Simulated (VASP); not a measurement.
The system is N.

```
N
1.0
     5.56052    0.00000    0.00000
     0.00000    5.56052    0.00000
     0.00000    0.00000    5.56052
N
8
Cartesian
  0.3192 2.4611 3.0994
  2.4611 3.0994 0.3192
  3.0994 0.3192 2.4611
  5.2414 5.2414 5.2414
  5.2414 3.0994 2.4611
  3.0994 2.4611 5.2414
  2.4611 5.2414 3.0994
  0.3192 0.3192 0.3192
```

Base run:

```yaml
Program: VASP 6.6.1
Functional: PBE
Potentials_or_basis: VASP PAW PBE potentials, release 64 (N_h)
Cutoff: 1330 eV
k_mesh: 5 × 5 × 5
Occupations: fermi-dirac, width 0.05 eV
Spin: no spin polarisation
```

Its results: band gap on the k mesh 7.29 eV (least direct gap 7.32 eV); pressure -0.1 GPa; largest force 0.560 eV/Å.

Q: The run is repeated on the same cell with these changes: functional from PBE to LDA; potentials or basis from VASP PAW PBE potentials, release 64 (N_h) to VASP PAW LDA potentials, release 64 (N_h). What comes out?

A: Band gap on the k mesh 7.09 eV (least direct gap 7.12 eV); pressure -2.6 GPa; largest force 1.444 eV/Å.

Caveats: an odd mesh through Γ misses points on the zone boundary, where band edges can lie; this functional lacks dispersion, which holds the molecules together, so the pressure and a relaxed volume are unreliable (at least some runs); forces of over 1 eV/Å act on the atoms, so gaps and moduli don't describe the material at rest (at least some runs).

Wall time of the runs with 8 atoms in the input: PBE single point, 1.8 min on one MPI rank of Intel Xeon 6975P-C (Granite Rapids); LDA single point, 4 min on one MPI rank of Intel Xeon Platinum 8259CL (Skylake/Cascade Lake). Launch command: `mpirun -np 1 vasp_std > vasp.out`. This isn't a like-for-like benchmark. The hosts were shared with other jobs, which can slow a run.
